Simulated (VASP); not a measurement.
# Si (P6_3/mmc) in VASP: a series of runs

Runs on Si. Level: LDA. Tasks: single point.

All numbers are computed with VASP 6.6.1; they aren't measurements. Logs are shortened: lines on timing, memory, paths and dates and some standing lists are left out, and cuts for length are marked.

## 1. The cell of the first run

The structure is hexagonal, space group P6_3/mmc (No. 194). Conventional cell: a = 3.831 Å, b = 3.831 Å, c = 6.375 Å, α = 90.00°, β = 90.00°, γ = 120.00°. Si (site symmetry 3m) has 4 Si at 2.35 to 2.38 Å within 3.1 Å.

This isn't the form of Si at room conditions, which is diamond.

## 2. Single point, LDA

Contents of INCAR:

```
  PREC = Accurate
  ENCUT = 500
  EDIFF = 1E-6
  ISMEAR = 1
  SIGMA = 0.15
  LREAL = F
  LASPH = T
  NELM = 120
  ALGO = Normal
  ISIF = 2
  LWAVE = F
  LCHARG = F
  NBANDS = 16
  GGA_COMPAT = F
```

Contents of KPOINTS:

```
regular mesh
0
Gamma
  10 10 6
```

Contents of POSCAR:

```
Si
1.0
    3.8313170000      0.0000000000      0.0000000000
   -1.9156590000      3.3180180000      0.0000000000
    0.0000000000      0.0000000000      6.3748394800
Si
4
Direct
    0.3333333333      0.6666666667      0.0630090000
    0.6666666667      0.3333333333      0.5630100000
    0.3333333333      0.6666666667      0.4369910000
    0.6666666667      0.3333333333      0.9369900000
```

Potentials or basis: VASP PAW LDA potentials, release 64 (Si).

Launch:

```bash
$ cat potpaw_LDA.64/Si/POTCAR > POTCAR
$ mpirun -np 1 vasp_std > vasp.out
```

OUTCAR:

```text
PREC = Accurate
   ENCUT = 500
   EDIFF = 1E-6
   ISMEAR = 1
   LREAL = F
   LASPH = T
   NELM = 120
   ISIF = 2

 ion  position               nearest neighbor table
   1  0.333  0.667  0.063-   4 2.35   4 2.35   4 2.35   3 2.38
   2  0.667  0.333  0.563-   3 2.35   3 2.35   3 2.35   4 2.38
   3  0.333  0.667  0.437-   2 2.35   2 2.35   2 2.35   1 2.38
   4  0.667  0.333  0.937-   1 2.35   1 2.35   1 2.35   2 2.38

  LATTYP: Found a hexagonal cell.
 ALAT       =     3.8313170000
 C/A-ratio  =     1.6638768027

  Lattice vectors:

 A1 = (   3.8313170000,   0.0000000000,   0.0000000000)
 A2 = (  -1.9156590000,   3.3180180000,   0.0000000000)
 A3 = (   0.0000000000,   0.0000000000,   6.3748394800)

Analysis of symmetry for initial positions (statically):
=====================================================================
 Subroutine PRICEL returns:
 Original cell was already a primitive cell.

 Routine SETGRP: Setting up the symmetry group for a
 hexagonal supercell.

 Subroutine GETGRP returns: Found 24 space group operations
 (whereof 12 operations were pure point group operations)
 out of a pool of 24 trial point group operations.

The static configuration has the point symmetry D_3d.
 The point group associated with its full space group is D_6h.

Analysis of symmetry for dynamics (positions and initial velocities):
=====================================================================
 Subroutine PRICEL returns:
 Original cell was already a primitive cell.

 Routine SETGRP: Setting up the symmetry group for a
 hexagonal supercell.

 Subroutine GETGRP returns: Found 24 space group operations
 (whereof 12 operations were pure point group operations)
 out of a pool of 24 trial point group operations.

The dynamic configuration has the point symmetry D_3d.
 The point group associated with its full space group is D_6h.

 Subroutine INISYM returns: Found 24 space group operations
 (whereof 12 operations are pure point group operations),
 and found     1 'primitive' translations

----------------------------------------------------------------------------------------

                                     Primitive cell

  volume of cell :      81.0394

  direct lattice vectors                    reciprocal lattice vectors
     3.831317000  0.000000000  0.000000000     0.261006855  0.150692411  0.000000000
    -1.915659000  3.318018000  0.000000000     0.000000000  0.301384742  0.000000000
     0.000000000  0.000000000  6.374839480     0.000000000  0.000000000  0.156866695

  length of vectors
     3.831317000  3.831317378  6.374839480     0.301384772  0.301384742  0.156866695

  position of ions in fractional coordinates (direct lattice)
     0.333333333  0.666666667  0.063009000
     0.666666667  0.333333333  0.563010000
     0.333333333  0.666666667  0.436991000
     0.666666667  0.333333333  0.936990000

  ion indices of the primitive-cell ions
   primitive index   ion index
                 1           1
                 2           2
                 3           3
                 4           4

----------------------------------------------------------------------------------------

 KPOINTS: regular mesh

Automatic generation of k-mesh.
 Grid dimensions read from file:
 generate k-points for:   10   10    6

 Generating k-lattice:

  Cartesian coordinates                     Fractional coordinates (reciprocal lattice)
     0.026100685  0.015069241  0.000000000     0.100000000  0.000000000  0.000000000
     0.000000000  0.030138474  0.000000000     0.000000000  0.100000000  0.000000000
     0.000000000  0.000000000  0.026144449     0.000000000  0.000000000  0.166666667

  Length of vectors
     0.030138477  0.030138474  0.026144449

  Shift w.r.t. Gamma in fractional coordinates (k-lattice)
     0.000000000  0.000000000  0.000000000

 Subroutine IBZKPT returns following result:
 ===========================================

 Found     56 irreducible k-points:

 Following reciprocal coordinates:
            Coordinates               Weight
  0.000000  0.000000  0.000000      1.000000
  0.100000 -0.000000  0.000000      6.000000
  0.200000 -0.000000  0.000000      6.000000
  0.300000 -0.000000  0.000000      6.000000
  0.400000  0.000000  0.000000      6.000000
  0.500000 -0.000000  0.000000      3.000000
[... 16 lines left out ...]
  0.300000  0.100000  0.166667     24.000000
  0.400000  0.100000  0.166667     24.000000
 [... further k-points ...]
   k-points           NKPTS =     56   k-points in BZ     NKDIM =     56   number of bands    NBANDS=     16
   number of dos      NEDOS =    301   number of ions     NIONS =      4
   total plane-waves  NPLWV =  37632
   dimension x,y,z NGX =    28 NGY =   28 NGZ =   48
   dimension x,y,z NGXF=    56 NGYF=   56 NGZF=   96
   ions per type =               4
   NGX,Y,Z   is equivalent  to a cutoff of  12.15, 12.15, 12.52 a.u.
   NGXF,Y,Z  is equivalent  to a cutoff of  24.30, 24.30, 25.04 a.u.
 SYSTEM =  unknown system
   PREC   = accura    normal or accurate (medium, high low for compatibility)
   ISTART =      0    job   : 0-new  1-cont  2-samecut
   ICHARG =      2    charge: 1-file 2-atom 10-const
   ISPIN  =      1    spin polarized calculation?
   LNONCOLLINEAR =      F non collinear calculations
   LSORBIT =      F    spin-orbit coupling
   LASPH  =      T    aspherical Exc in radial PAW
   ENCUT  =  500.0 eV  36.75 Ry    6.06 a.u.   6.99  6.99 11.62*2*pi/ulx,y,z
   NELM   =    120;   NELMIN=  2; NELMDL= -5     # of ELM steps
   EDIFF  = 0.1E-05   stopping-criterion for ELM
   LREAL  =      F    real-space projection
   EDIFFG = 0.1E-04   stopping-criterion for IOM
   NSW    =      0    number of steps for IOM
   IBRION =     -1    ionic relax: 0-MD 1-quasi-New 2-CG
   NFREE  =      0    steps in history (QN), initial steepest desc. (CG)
   ISIF   =      2    stress and relaxation
   ISYM   =      2    0-nonsym 1-usesym 2-fastsym
   POTIM  = 0.5000    time-step for ionic-motion
   TEBEG  =    0.0;   TEEND  =   0.0 temperature during run
   PSTRESS=    0.0 pullay stress
   NELECT =      16.0000    total number of electrons
   NUPDOWN=      -1.0000    fix difference up-down
   EMIN   =  10.00;   EMAX   =-10.00  energy-range for DOS
   EFERMI =   0.00;   METHOD = LEGACY
   ISMEAR =     1;   SIGMA  =   0.15  broadening in eV -4-tet -1-fermi 0-gaus
   EFERMI_NEDOS =   21; number of points for ismear=-14 and -15
   IALGO  =     38    algorithm
   IMIX   =      4    mixing-type and parameters
     AMIX     =   0.40;   BMIX     =  1.00
     AMIX_MAG =   1.60;   BMIX_MAG =  1.00
  volume/ion in A,a.u.               =      20.26       136.72
  Fermi-wavevector in a.u.,A,eV,Ry     =   0.953270  1.801420 12.363948  0.908725
  Thomas-Fermi vector in A             =   2.081910
   LORBIT       =      0    0 simple, 1 ext, 2 COOP (PROOUT), +10 PAW based schemes
   GGA     = CA    functional components
   LHFCALC =     F    Hartree Fock is set to
   AEXX    =    0.0000 exact exchange contribution
   IVDW    =     0    specifies the selected vdW correction
   LEPSILON=     F    determine dielectric tensor
   LRPA    =     F    only Hartree local field effects (RPA)
 non-spin polarized calculation
 Methfessel and Paxton  Order N= 1 SIGMA  =   0.15
  energy-cutoff  :      500.00
  volume of cell :       81.04
 maximum number of plane-waves:      2076
 NGX is ok and might be reduce to    28

 number of electron      16.0000000 magnetization

 Free energy of the ion-electron system (eV)
  ---------------------------------------------------
  ext. energy  EPLUGINS =         0.00000000
  ---------------------------------------------------
  free energy    TOTEN  =       -23.77942175 eV

  energy without entropy =      -23.78024550  energy(sigma->0) =      -23.77969633

 E-fermi :   6.2192     XC(G=0):  -9.5575

 val. band max:        5.8980751004   @ k =   0.0000   0.0000   0.0000
 cond. band min:       6.2525342479   @ k =   0.5000  -0.0000   0.0000
 fundamental gap:      0.3544591475
 Fermi energy:         6.2191806492

 k-point     1 :       0.0000    0.0000    0.0000
  band No.  band energies     occupation
      1      -6.2417      2.00000
      2      -4.0130      2.00000
      3      -1.2928      2.00000
      4       4.4292      2.00000
      5       4.4292      2.00000
      6       5.5409      2.00000
[... 8 lines left out ...]
     15      10.0240      0.00000
     16      11.8495      0.00000

 k-point     2 :       0.1000   -0.0000    0.0000
  band No.  band energies     occupation
      1      -6.1252      2.00000
      2      -3.8944      2.00000
      3      -1.2296      2.00000
      4       3.4975      2.00000
      5       4.1921      2.00000
      6       5.0379      2.00000
[... 8 lines left out ...]
     15      10.4624      0.00000
     16      11.1393      0.00000

 k-point     3 :       0.2000   -0.0000    0.0000
  band No.  band energies     occupation
      1      -5.7804      2.00000
      2      -3.5424      2.00000
      3      -1.1022      2.00000
      4       2.0787      2.00000
      5       3.5024      2.00000
      6       3.7163      2.00000
[... 8 lines left out ...]
     15      11.5725      0.00000
     16      11.6407      0.00000

 k-point     4 :       0.3000   -0.0000    0.0000
  band No.  band energies     occupation
      1      -5.2254      2.00000
      2      -2.9722      2.00000
      3      -1.2207      2.00000
      4       1.1184      2.00000
      5       1.9638      2.00000
      6       3.2778      2.00000
[... 8 lines left out ...]
     15      12.5170      0.00000
     16      12.5391      0.00000
[... 324 lines left out ...]
 k-point    22 :       0.2000    0.1000    0.1667
  band No.  band energies     occupation
      1      -5.3557      2.00000
      2      -3.5275      2.00000
      3      -0.6860      2.00000
      4       1.6466      2.00000
      5       2.2801      2.00000
      6       3.0605      2.00000
[... 8 lines left out ...]
     15      11.2587      0.00000
     16      11.9253      0.00000

 k-point    23 :       0.3000    0.1000    0.1667
  band No.  band energies     occupation
      1      -4.7171      2.00000
      2      -2.9093      2.00000
      3      -1.2320      2.00000
      4       0.9398      2.00000
      5       1.3700      2.00000
      6       2.6125      2.00000
[... 8 lines left out ...]
     15      11.9600      0.00000
     16      12.9030      0.00000

 k-point    24 :       0.4000    0.1000    0.1667
  band No.  band energies     occupation
      1      -4.0346      2.00000
      2      -2.5084      2.00000
      3      -1.7662      2.00000
      4      -0.1358      2.00000
      5       1.5673      2.00000
      6       2.4958      2.00000
[... 8 lines left out ...]
     15      13.5058      0.00000
     16      13.9121      0.00000

 [... further k-points ...]

------------------------ aborting loop because EDIFF is reached ----------------------------------------

  FORCE on cell =-STRESS in cart. coord.  units (eV):
  Direction    XX          YY          ZZ          XY          YZ          ZX
  --------------------------------------------------------------------------------------
  -------------------------------------------------------------------------------------
  Total       -1.0865902     -1.0865903     -1.7477081      0.0000002     -0.0000000      0.0000000
  in kB      -21.4822749    -21.4822768    -34.5528128      0.0000032     -0.0000000      0.0000000
  external PRESSURE =     -25.8391215 kB  Pullay stress =       0.0000000 kB

 VOLUME and BASIS-vectors are now :
 -----------------------------------------------------------------------------
  energy-cutoff  :      500.00
  volume of cell :       81.04
      direct lattice vectors                 reciprocal lattice vectors
     3.831317000  0.000000000  0.000000000     0.261006855  0.150692411  0.000000000
    -1.915659000  3.318018000  0.000000000     0.000000000  0.301384742  0.000000000
     0.000000000  0.000000000  6.374839480     0.000000000  0.000000000  0.156866695

 POSITION                                       TOTAL-FORCE (eV/Angst)
 -----------------------------------------------------------------------------------
     -0.00000      2.21201      0.40167         0.000000     -0.000000      0.045764
      1.91566      1.10601      3.58910         0.000000      0.000000      0.045764
     -0.00000      2.21201      2.78575        -0.000000     -0.000000     -0.045764
      1.91566      1.10601      5.97316         0.000000      0.000000     -0.045764
 -----------------------------------------------------------------------------------
    total drift:                               -0.000000      0.000000     -0.000379

  FREE ENERGIE OF THE ION-ELECTRON SYSTEM (eV)
  ---------------------------------------------------
  free  energy   TOTEN  =       -23.7794217492 eV

  energy  without entropy=      -23.7802454958  energy(sigma->0) =      -23.77969633
```

Run time: 26 s. Hardware: 1 thread of Intel Xeon 8481C, shared host; peak memory 0.18 GiB.

What came out:

- Free energy: -23.7794 eV
- Pressure: -2.6 GPa
- Largest force: 0.046 eV/Å
- Band gap on the k mesh: 0.35 eV (least direct gap 0.98 eV)

Forces on the atoms (eV/Å):
```
Si   0.000  0.000  0.046
Si   0.000  0.000  0.046
Si   0.000  0.000 -0.046
Si   0.000  0.000 -0.046
```

A k mesh can miss the band edges.

## 3. Single point, LDA

This run uses another cell than the first one, of 20.13 Å³/atom.

Contents of INCAR:

```
  PREC = Accurate
  ENCUT = 500
  EDIFF = 1E-6
  ISMEAR = 1
  SIGMA = 0.15
  LREAL = False
  LASPH = True
  NELM = 120
  ALGO = Normal
  ISIF = 2
  LWAVE = False
  LCHARG = False
  NBANDS = 16
  GGA_COMPAT = False
```

Contents of KPOINTS:

```
Automatic mesh
0
Gamma
  10 10 6
```

POSCAR, as its differences from that of step 2:

```diff
@@ -4,3 +4,3 @@
    -1.9156590000      3.3180180000      0.0000000000
-    0.0000000000      0.0000000000      6.3748394800
+    0.0000000000      0.0000000000      6.3326220000
 Si
```

Potentials or basis: VASP PAW LDA potentials, release 64 (Si).

Launch:

```bash
$ cat potpaw_LDA.64/Si/POTCAR > POTCAR
$ mpirun -np 1 vasp_std > vasp.out
```

OUTCAR:

```text
PREC = Accurate
   ENCUT = 500
   EDIFF = 1E-6
   ISMEAR = 1
   LREAL = False
   LASPH = True
   NELM = 120
   ISIF = 2

 ion  position               nearest neighbor table
   1  0.333  0.667  0.063-   4 2.35   4 2.35   4 2.35   3 2.37
   2  0.667  0.333  0.563-   3 2.35   3 2.35   3 2.35   4 2.37
   3  0.333  0.667  0.437-   2 2.35   2 2.35   2 2.35   1 2.37
   4  0.667  0.333  0.937-   1 2.35   1 2.35   1 2.35   2 2.37

  LATTYP: Found a hexagonal cell.
[... 656 lines left out ...]

  FORCE on cell =-STRESS in cart. coord.  units (eV):
  Direction    XX          YY          ZZ          XY          YZ          ZX
  --------------------------------------------------------------------------------------
  -------------------------------------------------------------------------------------
  Total       -1.0266251     -1.0266252     -0.9705219      0.0000002      0.0000000      0.0000000
  in kB      -20.4320560    -20.4320578    -19.3154808      0.0000031      0.0000000      0.0000000
  external PRESSURE =     -20.0598649 kB  Pullay stress =       0.0000000 kB

 VOLUME and BASIS-vectors are now :
 -----------------------------------------------------------------------------
  energy-cutoff  :      500.00
  volume of cell :       80.50
      direct lattice vectors                 reciprocal lattice vectors
     3.831317000  0.000000000  0.000000000     0.261006855  0.150692411  0.000000000
    -1.915659000  3.318018000  0.000000000     0.000000000  0.301384742  0.000000000
     0.000000000  0.000000000  6.332622000     0.000000000  0.000000000  0.157912473

 POSITION                                       TOTAL-FORCE (eV/Angst)
 -----------------------------------------------------------------------------------
     -0.00000      2.21201      0.39901        -0.000000      0.000000     -0.014015
      1.91566      1.10601      3.56533        -0.000000     -0.000000     -0.014015
     -0.00000      2.21201      2.76730         0.000000      0.000000      0.014015
      1.91566      1.10601      5.93360         0.000000     -0.000000      0.014015
 -----------------------------------------------------------------------------------
    total drift:                               -0.000000      0.000000     -0.000368

  FREE ENERGIE OF THE ION-ELECTRON SYSTEM (eV)
  ---------------------------------------------------
  free  energy   TOTEN  =       -23.7884087606 eV

  energy  without entropy=      -23.7891487732  energy(sigma->0) =      -23.78865543
```

OSZICAR:

```text
N       E                     dE             d eps       ncg     rms          rms(c)
DAV:   1     0.237457243311E+02    0.23746E+02   -0.57900E+03  1792   0.793E+02
DAV:   2    -0.224666072115E+02   -0.46212E+02   -0.42295E+02  2472   0.120E+02
DAV:   3    -0.242843801473E+02   -0.18178E+01   -0.18055E+01  2416   0.224E+01
DAV:   4    -0.243064491130E+02   -0.22069E-01   -0.22065E-01  2240   0.322E+00
DAV:   5    -0.243068818369E+02   -0.43272E-03   -0.43264E-03  2480   0.417E-01    0.703E+00
DAV:   6    -0.239512914974E+02    0.35559E+00   -0.13906E-01  2120   0.172E+00    0.421E+00
DAV:   7    -0.237881381234E+02    0.16315E+00   -0.27111E-01  2168   0.244E+00    0.287E-01
DAV:   8    -0.237884598777E+02   -0.32175E-03   -0.21908E-02  2216   0.761E-01    0.103E-01
DAV:   9    -0.237883765602E+02    0.83318E-04   -0.64431E-04  2312   0.138E-01    0.837E-02
DAV:  10    -0.237884101022E+02   -0.33542E-04   -0.62920E-05  2328   0.427E-02    0.465E-02
DAV:  11    -0.237884087357E+02    0.13665E-05   -0.39653E-06  2296   0.107E-02    0.556E-03
DAV:  12    -0.237884087606E+02   -0.24860E-07   -0.13918E-07  1408   0.217E-03
   1 F= -.23788409E+02 E0= -.23788655E+02  d E =0.740013E-03
```

It took 26 s on 1 thread of Intel Xeon 8481C, shared host; peak memory 0.18 GiB.

What came out:

* Free energy: -23.7884 eV
* Pressure: -2.0 GPa
* Largest force: 0.014 eV/Å
* Band gap on the k mesh: 0.31 eV (least direct gap 0.93 eV)

Forces on the atoms (eV/Å):
```
Si   0.000  0.000 -0.014
Si   0.000  0.000 -0.014
Si   0.000  0.000  0.014
Si   0.000  0.000  0.014
```
